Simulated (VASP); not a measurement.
Crystal: Mo3H.

```
CELL_PARAMETERS angstrom
3.90159 0.00000 0.00000
0.00000 3.90159 0.00000
0.00000 0.00000 3.90159
ATOMIC_POSITIONS crystal
H 0.00000 0.00000 0.00000
Mo 0.00000 0.50000 0.50000
Mo 0.50000 0.00000 0.50000
Mo 0.50000 0.50000 0.00000
```

The cell was generated, and may not be a known phase.

| Quantity | Value |
| --- | --- |
| Program | VASP 6.6.1 |
| Task | relaxation of cell and atoms |
| Functional | PBE |
| Potentials or basis | VASP PAW PBE potentials, release 64 (H, Mo_sv) |
| Cutoff | 600 eV |
| k mesh | 5 × 5 × 5 |
| Occupations | gaussian, width 0.2 eV |
| Spin | no spin polarisation |

At the start: pressure -13.4 GPa; volume 14.85 Å³/atom.

How do energy, volume and symmetry change on relaxing?

Over 3 steps the energy falls by 51.4 meV/atom and the volume is 13.73 Å³/atom (-7.5 %); space group Pm-3m (No. 221, to 0.1 Å) before and after.

Step by step:
```csv
step,energy change (eV),largest force (eV/Å),pressure (GPa),volume (Å³)
1,0.0000,0.0000,-13.41,59.39
2,0.1951,0.0000,25.71,49.33
3,-0.2058,0.0000,-0.41,54.91
```

Final structure:
```cif
data_structure
_symmetry_space_group_name_H-M 'P 1'
_symmetry_Int_Tables_number 1
_cell_length_a 3.8010
_cell_length_b 3.8010
_cell_length_c 3.8010
_cell_angle_alpha 90.000
_cell_angle_beta 90.000
_cell_angle_gamma 90.000
_cell_volume 54.91
loop_
_atom_site_label
_atom_site_type_symbol
_atom_site_fract_x
_atom_site_fract_y
_atom_site_fract_z
_atom_site_occupancy
H1 H 0.00000 0.00000 0.00000 1
Mo1 Mo 0.00000 0.50000 0.50000 1
Mo2 Mo 0.50000 0.00000 0.50000 1
Mo3 Mo 0.50000 0.50000 0.00000 1
```

Run time: the PBE cell relaxation behind this (4 atoms in its input) needed 21 s (wall time) on one MPI rank of Intel Xeon 6975P-C (Granite Rapids). The command was `mpirun -np 1 vasp_std > vasp.out`. The host was shared with other jobs, which can slow a run.
